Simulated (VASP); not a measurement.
The system is RbBa3.

```
Rb Ba
1.0
     7.32726    0.00000    0.00000
     3.66363    6.34559    0.00000
     3.66363    2.11520    5.98268
Rb Ba
1 3
Direct
  0.00000 0.00000 0.00000
  0.25000 0.25000 0.25000
  0.75000 0.75000 0.75000
  0.50000 0.50000 0.50000
```

| Item | Value |
| --- | --- |
| Program | VASP 6.6.1 |
| Task | relaxation of volume and atoms at fixed shape |
| Functional | LDA |
| Potentials or basis | VASP PAW LDA potentials, release 64 (Rb_sv, Ba_sv) |
| Cutoff | 500 eV |
| k mesh | 4 × 4 × 4 |
| Occupations | fermi-dirac, width 0.05 eV |
| Spin | no spin polarisation |

At the start: pressure -0.9 GPa; volume 69.54 Å³/atom.

Problem. Where does the relaxation end?

Solution. Over 4 steps the energy falls by 36.4 meV/atom and the volume is 58.22 Å³/atom (-16.3 %); space group Fm-3m (No. 225, to 0.1 Å) before and after.

Step by step:
```tsv
step	energy change (eV)	largest force (eV/Å)	pressure (GPa)	volume (Å³)
1	0.0000	0.0000	-0.95	278.17
2	-0.0821	0.0000	-0.67	261.94
3	-0.1427	0.0000	-0.16	239.04
4	-0.1457	0.0000	0.00	232.87
```

Final structure:
```xyz
4
Lattice="6.9058 0.0000 0.0000 3.4529 5.9806 0.0000 3.4529 1.9935 5.6385" Properties=species:S:1:pos:R:3 pbc="T T T"
Rb    6.9058    0.0000    0.0000
Ba    3.4529    1.9935    1.4096
Ba   10.3586    5.9806    4.2289
Ba    6.9058    3.9870    2.8193
```

Caveat: the volume moved by over 15 % at a fixed basis, so the end points are rough.

The LDA cell relaxation behind this (4 atoms in its input) took 3.2 min (wall time) on one MPI rank of Intel Xeon 8481C. Launch command: `mpirun -np 1 vasp_std > vasp.out`. The host was shared, so the time is rough.
